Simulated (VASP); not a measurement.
# SiB (Pm-3m) in VASP: single point with PBE

Aim: the single point of SiB with PBE.

Program: VASP 6.6.1. These are calculated values, not measurements. Logs are shortened: lines on timing, memory, paths and dates and some standing lists are left out, and cuts for length are marked.

## (1) The cell of the first run

It takes space group Pm-3m (No. 221, cubic). Conventional cell: a = 2.731 Å, b = 2.731 Å, c = 2.731 Å, α = 90.00°, β = 90.00°, γ = 90.00°. Si (site symmetry m-3m) has 8 B at 2.36 Å and 6 Si at 2.73 Å within 3.1 Å. B (site symmetry m-3m) has 8 Si at 2.36 Å and 6 B at 2.73 Å within 3.1 Å.

The cell was generated, and may not be a known phase.

## (2) Single point, PBE

File INCAR:

```
SYSTEM = SiB
PREC = Accurate ; ENCUT = 500
EDIFF = 1E-6 ; ISMEAR = 0
SIGMA = 0.2 ; LREAL = .False.
LASPH = .True. ; NELM = 120
ALGO = Normal ; ISIF = 2
LWAVE = .False. ; LCHARG = .False.
GGA = PE ; NBANDS = 10
GGA_COMPAT = .False.
```

File KPOINTS:

```
Automatic mesh
0
Gamma
  7 7 7
  0 0 0
```

File POSCAR:

```
SiB
1.0
    2.7308038842      0.0000000000      0.0000000000
    0.0000000000      2.7308038842      0.0000000000
    0.0000000000      0.0000000000      2.7308038842
Si B
1 1
Direct
    0.0000000000      0.0000000000      0.0000000000
    0.5000000000      0.5000000000      0.5000000000
```

Potentials or basis: VASP PAW PBE potentials, release 64 (Si, B).

On the command line:

```sh
$ cat potpaw_PBE.64/Si/POTCAR potpaw_PBE.64/B/POTCAR > POTCAR
$ mpirun -np 1 vasp_std > vasp.out
```

OUTCAR:

```text
SYSTEM = SiB
   PREC = Accurate
   ENCUT = 500
   EDIFF = 1E-6
   ISMEAR = 0
   LREAL = .False.
   LASPH = .True.
   NELM = 120
   ISIF = 2
   GGA = PE

 ion  position               nearest neighbor table
   1  0.000  0.000  0.000-   2 2.36   2 2.36   2 2.36   2 2.36   2 2.36   2 2.36   2 2.36   2 2.36

   2  0.500  0.500  0.500-   1 2.36   1 2.36   1 2.36   1 2.36   1 2.36   1 2.36   1 2.36   1 2.36

  LATTYP: Found a simple cubic cell.
 ALAT       =     2.7308038842

  Lattice vectors:

 A1 = (   2.7308038842,   0.0000000000,   0.0000000000)
 A2 = (   0.0000000000,   2.7308038842,   0.0000000000)
 A3 = (   0.0000000000,   0.0000000000,   2.7308038842)

Analysis of symmetry for initial positions (statically):
=====================================================================
 Subroutine PRICEL returns:
 Original cell was already a primitive cell.

 Routine SETGRP: Setting up the symmetry group for a
 simple cubic supercell.

 Subroutine GETGRP returns: Found 48 space group operations
 (whereof 48 operations were pure point group operations)
 out of a pool of 48 trial point group operations.

The static configuration has the point symmetry O_h .

Analysis of symmetry for dynamics (positions and initial velocities):
=====================================================================
 Subroutine PRICEL returns:
 Original cell was already a primitive cell.

 Routine SETGRP: Setting up the symmetry group for a
 simple cubic supercell.

 Subroutine GETGRP returns: Found 48 space group operations
 (whereof 48 operations were pure point group operations)
 out of a pool of 48 trial point group operations.

The dynamic configuration has the point symmetry O_h .

 Subroutine INISYM returns: Found 48 space group operations
 (whereof 48 operations are pure point group operations),
 and found     1 'primitive' translations

----------------------------------------------------------------------------------------

                                     Primitive cell

  volume of cell :      20.3644

  direct lattice vectors                    reciprocal lattice vectors
     2.730803884  0.000000000  0.000000000     0.366192536  0.000000000  0.000000000
     0.000000000  2.730803884  0.000000000     0.000000000  0.366192536  0.000000000
     0.000000000  0.000000000  2.730803884     0.000000000  0.000000000  0.366192536

  length of vectors
     2.730803884  2.730803884  2.730803884     0.366192536  0.366192536  0.366192536

  position of ions in fractional coordinates (direct lattice)
     0.000000000  0.000000000  0.000000000
     0.500000000  0.500000000  0.500000000

  ion indices of the primitive-cell ions
   primitive index   ion index
                 1           1
                 2           2

----------------------------------------------------------------------------------------

 KPOINTS: Automatic mesh

Automatic generation of k-mesh.
 Grid dimensions read from file:
 generate k-points for:    7    7    7

 Generating k-lattice:

  Cartesian coordinates                     Fractional coordinates (reciprocal lattice)
     0.052313219  0.000000000  0.000000000     0.142857143  0.000000000  0.000000000
     0.000000000  0.052313219  0.000000000     0.000000000  0.142857143  0.000000000
     0.000000000  0.000000000  0.052313219     0.000000000  0.000000000  0.142857143

  Length of vectors
     0.052313219  0.052313219  0.052313219

  Shift w.r.t. Gamma in fractional coordinates (k-lattice)
     0.000000000  0.000000000  0.000000000

 Subroutine IBZKPT returns following result:
 ===========================================

 Found     20 irreducible k-points:

 Following reciprocal coordinates:
            Coordinates               Weight
  0.000000  0.000000  0.000000      1.000000
  0.142857  0.000000  0.000000      6.000000
  0.285714  0.000000  0.000000      6.000000
  0.428571  0.000000  0.000000      6.000000
  0.142857  0.142857  0.000000     12.000000
  0.285714  0.142857  0.000000     24.000000
[... 12 lines left out ...]
  0.428571  0.428571  0.285714     24.000000
  0.428571  0.428571  0.428571      8.000000
   k-points           NKPTS =     20   k-points in BZ     NKDIM =     20   number of bands    NBANDS=     10
   number of dos      NEDOS =    301   number of ions     NIONS =      2
   total plane-waves  NPLWV =   8000
   dimension x,y,z NGX =    20 NGY =   20 NGZ =   20
   dimension x,y,z NGXF=    40 NGYF=   40 NGZF=   40
   ions per type =               1   1
   NGX,Y,Z   is equivalent  to a cutoff of  12.18, 12.18, 12.18 a.u.
   NGXF,Y,Z  is equivalent  to a cutoff of  24.35, 24.35, 24.35 a.u.
 SYSTEM =  SiB
   PREC   = accura    normal or accurate (medium, high low for compatibility)
   ISTART =      0    job   : 0-new  1-cont  2-samecut
   ICHARG =      2    charge: 1-file 2-atom 10-const
   ISPIN  =      1    spin polarized calculation?
   LNONCOLLINEAR =      F non collinear calculations
   LSORBIT =      F    spin-orbit coupling
   LASPH  =      T    aspherical Exc in radial PAW
   ENCUT  =  500.0 eV  36.75 Ry    6.06 a.u.   4.98  4.98  4.98*2*pi/ulx,y,z
   NELM   =    120;   NELMIN=  2; NELMDL= -5     # of ELM steps
   EDIFF  = 0.1E-05   stopping-criterion for ELM
   LREAL  =      F    real-space projection
   EDIFFG = 0.1E-04   stopping-criterion for IOM
   NSW    =      0    number of steps for IOM
   IBRION =     -1    ionic relax: 0-MD 1-quasi-New 2-CG
   NFREE  =      0    steps in history (QN), initial steepest desc. (CG)
   ISIF   =      2    stress and relaxation
   ISYM   =      2    0-nonsym 1-usesym 2-fastsym
   POTIM  = 0.5000    time-step for ionic-motion
   TEBEG  =    0.0;   TEEND  =   0.0 temperature during run
   PSTRESS=    0.0 pullay stress
   NELECT =       7.0000    total number of electrons
   NUPDOWN=      -1.0000    fix difference up-down
   EMIN   =  10.00;   EMAX   =-10.00  energy-range for DOS
   EFERMI =   0.00;   METHOD = LEGACY
   ISMEAR =     0;   SIGMA  =   0.20  broadening in eV -4-tet -1-fermi 0-gaus
   EFERMI_NEDOS =   21; number of points for ismear=-14 and -15
   IALGO  =     38    algorithm
   IMIX   =      4    mixing-type and parameters
     AMIX     =   0.40;   BMIX     =  1.00
     AMIX_MAG =   1.60;   BMIX_MAG =  1.00
  volume/ion in A,a.u.               =      10.18        68.71
  Fermi-wavevector in a.u.,A,eV,Ry     =   1.146789  2.167118 17.893374  1.315126
  Thomas-Fermi vector in A             =   2.283472
   LORBIT       =      0    0 simple, 1 ext, 2 COOP (PROOUT), +10 PAW based schemes
   GGA     = PE    functional components
   LHFCALC =     F    Hartree Fock is set to
   AEXX    =    0.0000 exact exchange contribution
   IVDW    =     0    specifies the selected vdW correction
   LEPSILON=     F    determine dielectric tensor
   LRPA    =     F    only Hartree local field effects (RPA)
 non-spin polarized calculation
 Gauss-broadening in eV      SIGMA  =   0.20
  energy-cutoff  :      500.00
  volume of cell :       20.36
 maximum number of plane-waves:       526
 NGX is ok and might be reduce to    20

 number of electron       6.9999999 magnetization

 Free energy of the ion-electron system (eV)
  ---------------------------------------------------
  ext. energy  EPLUGINS =         0.00000000
  ---------------------------------------------------
  free energy    TOTEN  =        -9.70690193 eV

  energy without entropy =       -9.68598031  energy(sigma->0) =       -9.69644112

 E-fermi :   9.9467     XC(G=0): -11.8086

 val. band max:        9.9237671522   @ k =   0.4286   0.4286   0.2857
 cond. band min:      10.1064491634   @ k =   0.2857   0.2857   0.1429
 fundamental gap:      0.1826820111
 Fermi energy:         9.9467315882

 k-point     1 :       0.0000    0.0000    0.0000
  band No.  band energies     occupation
      1      -5.5868      2.00000
      2      10.1120      0.24242
      3      10.1120      0.24242
      4      10.1120      0.24242
      5      14.5823      0.00000
      6      14.5823      0.00000
      7      14.8089      0.00000
      8      23.3395      0.00000
      9      23.3395      0.00000
     10      23.3395      0.00000

 k-point     2 :       0.1429    0.0000    0.0000
  band No.  band energies     occupation
      1      -5.2116      2.00000
      2       7.3013      2.00000
      3      10.4367      0.00053
      4      10.4367      0.00053
      5      14.9564      0.00000
      6      15.0103      0.00000
      7      17.7303      0.00000
      8      21.9919      0.00000
      9      21.9919      0.00000
     10      22.8433      0.00000

 k-point     3 :       0.2857    0.0000    0.0000
  band No.  band energies     occupation
      1      -4.0912      2.00000
      2       3.5692      2.00000
      3      11.3655      0.00000
      4      11.3655      0.00000
      5      15.7484      0.00000
      6      16.0362      0.00000
      7      19.2916      0.00000
      8      19.2916      0.00000
      9      19.7537      0.00000
     10      24.4165      0.00000

 k-point     4 :       0.4286    0.0000    0.0000
  band No.  band energies     occupation
      1      -2.2481      2.00000
      2       0.3572      2.00000
      3      12.5898      0.00000
      4      12.5898      0.00000
      5      16.9040      0.00000
      6      16.9619      0.00000
      7      16.9619      0.00000
      8      17.5014      0.00000
      9      18.4266      0.00000
     10      22.4377      0.00000
[... 170 lines left out ...]
 k-point    18 :       0.4286    0.2857    0.2857
  band No.  band energies     occupation
      1       0.7071      2.00000
      2       3.2116      2.00000
      3       7.8071      2.00000
      4       8.6083      2.00000
      5      10.7369      0.00000
      6      10.9219      0.00000
      7      15.2636      0.00000
      8      17.8846      0.00000
      9      27.0784      0.00000
     10      28.2898      0.00000

 k-point    19 :       0.4286    0.4286    0.2857
  band No.  band energies     occupation
      1       2.5065      2.00000
      2       4.5854      2.00000
      3       5.4884      2.00000
      4       7.6752      2.00000
      5       9.9238      1.12900
      6      12.4162      0.00000
      7      12.5401      0.00000
      8      15.1669      0.00000
      9      28.4289      0.00000
     10      29.2463      0.00000

 k-point    20 :       0.4286    0.4286    0.4286
  band No.  band energies     occupation
      1       4.2774      2.00000
      2       6.3754      2.00000
      3       6.3754      2.00000
      4       7.6570      2.00000
      5       9.3074      1.99999
      6       9.3074      1.99999
      7       9.7257      1.88199
      8      12.1805      0.00000
      9      30.3864      0.00000
     10      30.8716      0.00000

------------------------ aborting loop because EDIFF is reached ----------------------------------------

  FORCE on cell =-STRESS in cart. coord.  units (eV):
  Direction    XX          YY          ZZ          XY          YZ          ZX
  --------------------------------------------------------------------------------------
  -------------------------------------------------------------------------------------
  Total        0.0166678      0.0166678      0.0166678     -0.0000000      0.0000000      0.0000000
  in kB        1.3113425      1.3113425      1.3113425     -0.0000000      0.0000000      0.0000000
  external PRESSURE =       1.3113425 kB  Pullay stress =       0.0000000 kB

 VOLUME and BASIS-vectors are now :
 -----------------------------------------------------------------------------
  energy-cutoff  :      500.00
  volume of cell :       20.36
      direct lattice vectors                 reciprocal lattice vectors
     2.730803884  0.000000000  0.000000000     0.366192536  0.000000000  0.000000000
     0.000000000  2.730803884  0.000000000     0.000000000  0.366192536  0.000000000
     0.000000000  0.000000000  2.730803884     0.000000000  0.000000000  0.366192536

 POSITION                                       TOTAL-FORCE (eV/Angst)
 -----------------------------------------------------------------------------------
      0.00000      0.00000      0.00000         0.000000      0.000000      0.000000
      1.36540      1.36540      1.36540         0.000000      0.000000      0.000000
 -----------------------------------------------------------------------------------
    total drift:                                0.000000      0.000000      0.000000

  FREE ENERGIE OF THE ION-ELECTRON SYSTEM (eV)
  ---------------------------------------------------
  free  energy   TOTEN  =        -9.7069019339 eV

  energy  without entropy=       -9.6859803085  energy(sigma->0) =       -9.69644112
```

It took 5.4 s on 1 thread of Intel Xeon 8259CL, shared host; peak memory 0.12 GiB.

Results:

- Free energy: -9.7069 eV
- Pressure: 0.1 GPa
- Band gap on the k mesh: zero (an odd number of electrons rules out a gap without spin polarisation)

Caveat: an odd number of electrons without spin polarisation forces a metal; a magnetic or distorted state may lie lower.

The gap in the log of VASP goes by the Fermi energy; the results here count the filled bands.